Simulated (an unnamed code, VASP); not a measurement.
# B3As2: VASP beside the unnamed code

```
B As
1.0
     1.96547   -3.51241    0.00000
     1.96547    3.51241    0.00000
     0.00000    0.00000    5.97467
B As
3 2
Cartesian
  2.6716 0.0000 2.9873
  1.2593 0.0000 2.9873
  1.9655 0.0000 0.0000
  1.9655 -2.4131 2.9873
  1.9655 2.4131 2.9873
```

Alike in both runs: task relaxation of cell and atoms; functional PBE; k mesh 6 × 6 × 4; occupations gaussian, width 0.1 eV; no spin polarisation.

|  | VASP | unnamed code |
| --- | --- | --- |
| version | VASP 6.6.1 | unnamed code |
| potentials or method | VASP PAW PBE potentials, release 64 (B, As_d) | scalar-relativistic, plane waves, PAW |
| plane-wave cutoff (eV) | 560 | 420 |
| valence electrons in the cell | 39 | 39 |

|  | VASP | unnamed code | unnamed code less VASP |
| --- | --- | --- | --- |
| gap on the k mesh at the Fermi level, each at its own relaxed structure (eV) | none | none | - |
| relaxed volume (Å³/atom) | 15.10 | 13.96 | -1.146 |
| relaxed length of the cell vector where the two differ most in proportion (Å) | 2.847 | 2.936 | +0.0891 |

A gap of «none» marks a metal or a gap that the smearing closes. One of these differences is far larger than is usual between the two programs; its cause wasn't traced.

Run times:

- unnamed code: 5.6 min of wall time on 1 thread of an Intel Xeon at 2.5 GHz (Skylake/Cascade Lake), started by `dft run input.yaml --threads 1 --pin off --max-ram 2560MiB --backend cpu --events-out ev --progress --plain --runs-dir out`.

Each run was timed once on a shared host, so it is rough. The unnamed code's time covers its whole relaxation, of 29 steps. The unnamed code was a development build.
